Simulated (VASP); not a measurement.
A run of VASP 6.6.1 is set up as follows.

The input INCAR:

```
PREC = Accurate ; ENCUT = 520
EDIFF = 1E-6 ; ISMEAR = 0
SIGMA = 0.1 ; LREAL = False
LASPH = True ; NELM = 80
ALGO = Fast ; ISIF = 2
LWAVE = False ; LCHARG = False
GGA = PE ; NBANDS = 31
```

File KPOINTS:

```
regular mesh
0
Gamma
  6 6 12
```

Contents of POSCAR:

```
Te5Mo
1.0
    8.2617585714      0.0000000000      0.0000000000
    0.0000000000      8.2617585714      0.0000000000
    0.0000000000      0.0000000000      3.1420349002
Te Mo
5 1
Direct
    0.2830448737      0.0000000000      0.5000000000
    0.7169551263      0.0000000000      0.5000000000
    0.0000000000      0.2830448737      0.5000000000
    0.0000000000      0.7169551263      0.5000000000
    0.5000000000      0.5000000000      0.5000000000
    0.0000000000      0.0000000000      0.0000000000
```

Potentials or basis: VASP PAW PBE potentials, release 64 (Te, Mo_sv).

The run is started by

```console
$ cat potpaw_PBE.64/Te/POTCAR potpaw_PBE.64/Mo_sv/POTCAR > POTCAR
$ mpirun -np 1 vasp_std > vasp.out
```

**Question.** Predict the band gap on the k mesh.

**Answer.** Zero (bands 22 and 23 overlap by 0.96 eV).

**Question.** Estimate the pressure.

**Answer.** 0.0 GPa.

**Question.** What does it give for the largest force?

**Answer.** 0.006 eV/Å.

Forces in eV/Å, atoms in the order of the input:
```
Te   0.006  0.000  0.000
Te  -0.006  0.000  0.000
Te   0.000  0.006  0.000
Te   0.000 -0.006  0.000
Te   0.000  0.000  0.000
Mo   0.000  0.000  0.000
```

Caveat: spin-orbit coupling is left out, which moves the levels of the heavy elements.

Run time: the PBE single point behind this (6 atoms in its input) took 13 min (wall time) on one MPI rank of virtual AMD Turin. The host was shared, so the time is rough.
